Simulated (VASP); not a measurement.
Here is a VASP 6.6.1 calculation.

Contents of INCAR:

```
SYSTEM = ReSe
PREC = Accurate
ENCUT = 520
EDIFF = 1E-6
ISMEAR = -1
SIGMA = 0.1
LREAL = .False.
LASPH = .True.
NELM = 200
ALGO = Normal
ISIF = 2
LWAVE = .False.
LCHARG = .False.
ISPIN = 2
MAGMOM = 2.5 -2.5 0 0
LORBIT = 11
LMAXMIX = 4
GGA = PE
NBANDS = 25
GGA_COMPAT = .False.
```

KPOINTS

```
regular mesh
0
Gamma
  1 1 1
  0 0 0
```

The input POSCAR:

```
ReSe
1.0
   12.0000000000      0.0000000000      0.0000000000
    0.0000000000     12.0000000000      0.0000000000
    0.0000000000      0.0000000000     12.0000000000
Re Se
2 2
Direct
    0.5000000000      0.5000000000      0.6801280300
    0.5000000000      0.5000000000      0.3198719700
    0.6325094600      0.5000000000      0.5000000000
    0.3674905400      0.5000000000      0.5000000000
```

Potentials or basis: VASP PAW PBE potentials, release 64 (Re, Se).

Command:

```sh
$ cat potpaw_PBE.64/Re/POTCAR potpaw_PBE.64/Se/POTCAR > POTCAR
$ mpirun -np 1 vasp_gam > vasp.out
```

Estimate the largest force.

3.518 eV/Å.

Estimate the site moments.

Re +3.45, -3.45; Se +0.00 μB.

What does it give for the net moment?

0.00 μB per cell.

Forces in eV/Å, atoms in the order of the input:
```
Re   0.000  0.000 -3.518
Re   0.000  0.000  3.518
Se  -1.791  0.000  0.000
Se   1.791  0.000  0.000
```

The PBE single point behind this (4 atoms in its input) needed 13 min of wall time on one MPI rank of Intel Xeon (Emerald Rapids). The host was shared with other jobs.
